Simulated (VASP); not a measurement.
# PbO (P6_3/mmc) in VASP: single point with r2SCAN

Aim: the single point of PbO with r2SCAN.

All numbers are computed with VASP 6.6.1; they aren't measurements. Logs are shortened: lines on timing, memory, paths and dates and some standing lists are left out, and cuts for length are marked.

### 1 The cell of the first run

It takes space group P6_3/mmc (No. 194, hexagonal). Conventional cell: a = 4.260 Å, b = 4.260 Å, c = 5.277 Å, α = 90.00°, β = 90.00°, γ = 120.00°. Within 3.2 Å of Pb (site symmetry -6m2) lie 5 O at 2.46 to 2.64 Å. O (site symmetry -6m2) has 5 Pb at 2.46 to 2.64 Å within 3.2 Å.

### 2 Single point, r2SCAN

POSCAR reads:

```
PbO
1.0
    4.2603255280      0.0000000001      0.0000000000
   -2.1301627640      3.6895501356      0.0000000000
    0.0000000000      0.0000000000      5.2767566649
Pb O
2 2
Direct
    0.3333333333      0.6666666667      0.2500000000
    0.6666666667      0.3333333333      0.7500000000
    0.6666666667      0.3333333333      0.2500000000
    0.3333333333      0.6666666667      0.7500000000
```

INCAR.step1 reads:

```
SYSTEM = PbO
PREC = Accurate
ENCUT = 660
ISMEAR = 0
SIGMA = 0.01
LREAL = .FALSE.
LASPH = .TRUE.
NELM = 120
NBANDS = 28
GGA = PE
ALGO = Normal
EDIFF = 1E-5
LWAVE = .TRUE.
LCHARG = .FALSE.
GGA_COMPAT = .FALSE.
```

INCAR.step2 reads:

```
SYSTEM = PbO
PREC = Accurate
ENCUT = 660
EDIFF = 1E-6
ISMEAR = 0
SIGMA = 0.01
LREAL = .FALSE.
LASPH = .TRUE.
NELM = 120
ALGO = Normal
ISIF = 2
LWAVE = .FALSE.
LCHARG = .FALSE.
METAGGA = R2SCAN
LMIXTAU = .TRUE.
NBANDS = 28
ISTART = 1
GGA_COMPAT = .FALSE.
```

KPOINTS reads:

```
regular mesh
0
G
  6 6 4
  0 0 0
```

Potentials or basis: VASP PAW PBE potentials, release 64 (Pb_d, O).

Launch:

```console
cat potpaw_PBE.64/Pb_d/POTCAR potpaw_PBE.64/O/POTCAR > POTCAR
cp INCAR.step1 INCAR
mpirun -np 1 vasp_std > vasp.out
cp INCAR.step2 INCAR
mpirun -np 1 vasp_std > vasp.out
```

OUTCAR:

```text
SYSTEM = PbO
   PREC = Accurate
   ENCUT = 660
   EDIFF = 1E-6
   ISMEAR = 0
   LREAL = .FALSE.
   LASPH = .TRUE.
   NELM = 120
   ISIF = 2
   METAGGA = R2SCAN
   ISTART = 1

 ion  position               nearest neighbor table
   1  0.333  0.667  0.250-   3 2.46   3 2.46   3 2.46   4 2.64   4 2.64   2 3.61   2 3.61   2 3.61
                             2 3.61   2 3.61   2 3.61
   2  0.667  0.333  0.750-   4 2.46   4 2.46   4 2.46   3 2.64   3 2.64   1 3.61   1 3.61   1 3.61
                             1 3.61   1 3.61   1 3.61
   3  0.667  0.333  0.250-   1 2.46   1 2.46   1 2.46   2 2.64   2 2.64
   4  0.333  0.667  0.750-   2 2.46   2 2.46   2 2.46   1 2.64   1 2.64

  LATTYP: Found a hexagonal cell.
 ALAT       =     4.2603255280
 C/A-ratio  =     1.2385806273

  Lattice vectors:

 A1 = (   4.2603255280,   0.0000000001,   0.0000000000)
 A2 = (  -2.1301627640,   3.6895501356,   0.0000000000)
 A3 = (   0.0000000000,   0.0000000000,   5.2767566649)

Analysis of symmetry for initial positions (statically):
=====================================================================
 Subroutine PRICEL returns:
 Original cell was already a primitive cell.

 Routine SETGRP: Setting up the symmetry group for a
 hexagonal supercell.

 Subroutine GETGRP returns: Found 24 space group operations
 (whereof 12 operations were pure point group operations)
 out of a pool of 24 trial point group operations.

The static configuration has the point symmetry D_3d.
 The point group associated with its full space group is D_6h.

Analysis of symmetry for dynamics (positions and initial velocities):
=====================================================================
 Subroutine PRICEL returns:
 Original cell was already a primitive cell.

 Routine SETGRP: Setting up the symmetry group for a
 hexagonal supercell.

 Subroutine GETGRP returns: Found 24 space group operations
 (whereof 12 operations were pure point group operations)
 out of a pool of 24 trial point group operations.

The dynamic configuration has the point symmetry D_3d.
 The point group associated with its full space group is D_6h.

 Subroutine INISYM returns: Found 24 space group operations
 (whereof 12 operations are pure point group operations),
 and found     1 'primitive' translations

----------------------------------------------------------------------------------------

                                     Primitive cell

  volume of cell :      82.9437

  direct lattice vectors                    reciprocal lattice vectors
     4.260325528  0.000000000  0.000000000     0.234723848  0.135517877  0.000000000
    -2.130162764  3.689550136  0.000000000    -0.000000000  0.271035753  0.000000000
     0.000000000  0.000000000  5.276756665     0.000000000  0.000000000  0.189510350

  length of vectors
     4.260325528  4.260325528  5.276756665     0.271035753  0.271035753  0.189510350

  position of ions in fractional coordinates (direct lattice)
     0.333333333  0.666666667  0.250000000
     0.666666667  0.333333333  0.750000000
     0.666666667  0.333333333  0.250000000
     0.333333333  0.666666667  0.750000000

  ion indices of the primitive-cell ions
   primitive index   ion index
                 1           1
                 2           2
                 3           3
                 4           4

----------------------------------------------------------------------------------------

 KPOINTS: regular mesh

Automatic generation of k-mesh.
 Grid dimensions read from file:
 generate k-points for:    6    6    4

 Generating k-lattice:

  Cartesian coordinates                     Fractional coordinates (reciprocal lattice)
     0.039120641  0.022586313  0.000000000     0.166666667  0.000000000  0.000000000
    -0.000000000  0.045172626  0.000000000    -0.000000000  0.166666667  0.000000000
     0.000000000  0.000000000  0.047377587     0.000000000  0.000000000  0.250000000

  Length of vectors
     0.045172626  0.045172626  0.047377587

  Shift w.r.t. Gamma in fractional coordinates (k-lattice)
     0.000000000  0.000000000  0.000000000

 Subroutine IBZKPT returns following result:
 ===========================================

 Found     21 irreducible k-points:

 Following reciprocal coordinates:
            Coordinates               Weight
  0.000000  0.000000  0.000000      1.000000
  0.166667  0.000000  0.000000      6.000000
  0.333333  0.000000  0.000000      6.000000
  0.500000  0.000000  0.000000      3.000000
  0.166667  0.166667  0.000000      6.000000
  0.333333  0.166667  0.000000     12.000000
[... 13 lines left out ...]
  0.333333  0.166667  0.500000     12.000000
  0.333333  0.333333  0.500000      2.000000
   k-points           NKPTS =     21   k-points in BZ     NKDIM =     21   number of bands    NBANDS=     28
   number of dos      NEDOS =    301   number of ions     NIONS =      4
   total plane-waves  NPLWV =  62208
   dimension x,y,z NGX =    36 NGY =   36 NGZ =   48
   dimension x,y,z NGXF=    72 NGYF=   72 NGZF=   96
   ions per type =               2   2
   NGX,Y,Z   is equivalent  to a cutoff of  14.05, 14.05, 15.12 a.u.
   NGXF,Y,Z  is equivalent  to a cutoff of  28.10, 28.10, 30.25 a.u.
 SYSTEM =  PbO
   PREC   = accura    normal or accurate (medium, high low for compatibility)
   ISTART =      1    job   : 0-new  1-cont  2-samecut
   ICHARG =      0    charge: 1-file 2-atom 10-const
   ISPIN  =      1    spin polarized calculation?
   LNONCOLLINEAR =      F non collinear calculations
   LSORBIT =      F    spin-orbit coupling
   LASPH  =      T    aspherical Exc in radial PAW
   ENCUT  =  660.0 eV  48.51 Ry    6.96 a.u.   8.92  8.92 11.05*2*pi/ulx,y,z
   NELM   =    120;   NELMIN=  2; NELMDL=  0     # of ELM steps
   EDIFF  = 0.1E-05   stopping-criterion for ELM
   LREAL  =      F    real-space projection
   EDIFFG = 0.1E-04   stopping-criterion for IOM
   NSW    =      0    number of steps for IOM
   IBRION =     -1    ionic relax: 0-MD 1-quasi-New 2-CG
   NFREE  =      0    steps in history (QN), initial steepest desc. (CG)
   ISIF   =      2    stress and relaxation
   ISYM   =      2    0-nonsym 1-usesym 2-fastsym
   POTIM  = 0.5000    time-step for ionic-motion
   TEBEG  =    0.0;   TEEND  =   0.0 temperature during run
   PSTRESS=    0.0 pullay stress
   NELECT =      40.0000    total number of electrons
   NUPDOWN=      -1.0000    fix difference up-down
   EMIN   =  10.00;   EMAX   =-10.00  energy-range for DOS
   EFERMI =   0.00;   METHOD = LEGACY
   ISMEAR =     0;   SIGMA  =   0.01  broadening in eV -4-tet -1-fermi 0-gaus
   EFERMI_NEDOS =   21; number of points for ismear=-14 and -15
   IALGO  =     38    algorithm
   IMIX   =      4    mixing-type and parameters
     AMIX     =   0.40;   BMIX     =  1.00
     AMIX_MAG =   1.60;   BMIX_MAG =  1.00
  volume/ion in A,a.u.               =      20.74       139.93
  Fermi-wavevector in a.u.,A,eV,Ry     =   1.283809  2.426047 22.424653  1.648165
  Thomas-Fermi vector in A             =   2.416040
   LORBIT       =      0    0 simple, 1 ext, 2 COOP (PROOUT), +10 PAW based schemes
   METAGGA = R2SCAN    functional components
   LHFCALC =     F    Hartree Fock is set to
   AEXX    =    0.0000 exact exchange contribution
   IVDW    =     0    specifies the selected vdW correction
   LEPSILON=     F    determine dielectric tensor
   LRPA    =     F    only Hartree local field effects (RPA)
 non-spin polarized calculation
 Gauss-broadening in eV      SIGMA  =   0.01
  energy-cutoff  :      660.00
  volume of cell :       82.94
 maximum number of plane-waves:      3210
 NGX is ok and might be reduce to    36

 number of electron      40.0000004 magnetization

 Free energy of the ion-electron system (eV)
  ---------------------------------------------------
  ext. energy  EPLUGINS =         0.00000000
  ---------------------------------------------------
  free energy    TOTEN  =      -128.47711430 eV

  energy without entropy =     -128.47711430  energy(sigma->0) =     -128.47711430

 E-fermi :   5.1960     XC(G=0): -10.2331

 val. band max:        5.1348318346   @ k =   0.3333   0.3333   0.5000
 cond. band min:       6.7109391342   @ k =   0.3333   0.3333   0.5000
 fundamental gap:      1.5761072995
 Fermi energy:         5.1960092162

 k-point     1 :       0.0000    0.0000    0.0000
  band No.  band energies     occupation
      1     -13.8905      2.00000
      2     -13.7970      2.00000
      3     -12.0137      2.00000
      4     -12.0137      2.00000
      5     -11.9521      2.00000
      6     -11.9521      2.00000
[... 20 lines left out ...]
     27      13.6632      0.00000
     28      15.5903      0.00000

 k-point     2 :       0.1667    0.0000    0.0000
  band No.  band energies     occupation
      1     -13.8720      2.00000
      2     -13.7845      2.00000
      3     -12.0233      2.00000
      4     -12.0137      2.00000
      5     -11.9410      2.00000
      6     -11.9316      2.00000
[... 20 lines left out ...]
     27      13.9344      0.00000
     28      15.3337      0.00000

 k-point     3 :       0.3333    0.0000    0.0000
  band No.  band energies     occupation
      1     -13.8337      2.00000
      2     -13.7704      2.00000
      3     -12.0405      2.00000
      4     -12.0137      2.00000
      5     -11.9147      2.00000
      6     -11.8953      2.00000
[... 20 lines left out ...]
     27      14.2880      0.00000
     28      15.0887      0.00000

 k-point     4 :       0.5000    0.0000    0.0000
  band No.  band energies     occupation
      1     -13.8108      2.00000
      2     -13.7717      2.00000
      3     -12.0483      2.00000
      4     -12.0136      2.00000
      5     -11.9009      2.00000
      6     -11.8929      2.00000
[... 485 lines left out ...]
     27      14.9798      0.00000
     28      14.9798      0.00000

 k-point    20 :       0.3333    0.1667    0.5000
  band No.  band energies     occupation
      1     -13.6292      2.00000
      2     -13.6292      2.00000
      3     -12.0033      2.00000
      4     -12.0033      2.00000
      5     -11.9603      2.00000
      6     -11.9603      2.00000
[... 20 lines left out ...]
     27      15.5849      0.00000
     28      15.5849      0.00000

 k-point    21 :       0.3333    0.3333    0.5000
  band No.  band energies     occupation
      1     -13.6219      2.00000
      2     -13.6219      2.00000
      3     -12.0107      2.00000
      4     -12.0107      2.00000
      5     -11.9539      2.00000
      6     -11.9539      2.00000
[... 20 lines left out ...]
     27      16.2659      0.00000
     28      16.2659      0.00000

------------------------ aborting loop because EDIFF is reached ----------------------------------------

  FORCE on cell =-STRESS in cart. coord.  units (eV):
  Direction    XX          YY          ZZ          XY          YZ          ZX
  --------------------------------------------------------------------------------------
  -------------------------------------------------------------------------------------
  Total        0.1027605      0.1027605      0.0458814      0.0000000      0.0000000      0.0000000
  in kB        1.9849687      1.9849687      0.8862651      0.0000000      0.0000000      0.0000000
  external PRESSURE =       1.6187341 kB  Pullay stress =       0.0000000 kB

 VOLUME and BASIS-vectors are now :
 -----------------------------------------------------------------------------
  energy-cutoff  :      660.00
  volume of cell :       82.94
      direct lattice vectors                 reciprocal lattice vectors
     4.260325528  0.000000000  0.000000000     0.234723848  0.135517877  0.000000000
    -2.130162764  3.689550136  0.000000000    -0.000000000  0.271035753  0.000000000
     0.000000000  0.000000000  5.276756665     0.000000000  0.000000000  0.189510350

 POSITION                                       TOTAL-FORCE (eV/Angst)
 -----------------------------------------------------------------------------------
     -0.00000      2.45970      1.31919        -0.000000      0.000000      0.000000
      2.13016      1.22985      3.95757         0.000000     -0.000000      0.000000
      2.13016      1.22985      1.31919        -0.000000      0.000000     -0.000000
     -0.00000      2.45970      3.95757         0.000000      0.000000     -0.000000
 -----------------------------------------------------------------------------------
    total drift:                                0.000000      0.000000      0.000000

  FREE ENERGIE OF THE ION-ELECTRON SYSTEM (eV)
  ---------------------------------------------------
  free  energy   TOTEN  =      -128.4771143024 eV

  energy  without entropy=     -128.4771143024  energy(sigma->0) =     -128.47711430
```

Run time: 4.1 min. Hardware: 1 thread of Intel Xeon 8481C, shared host; peak memory 0.29 GiB.

Results:

* Free energy: -128.4771 eV
* Pressure: 0.2 GPa
* Band gap on the k mesh: 1.58 eV

Stress tensor (GPa, compression positive):
```
0.20 0.00 0.00
0.00 0.20 0.00
0.00 0.00 0.09
```

Caveat: the PAW data sets were made with another functional, which shifts forces and pressure a little; spin-orbit coupling is left out, which moves the levels of the heavy elements.
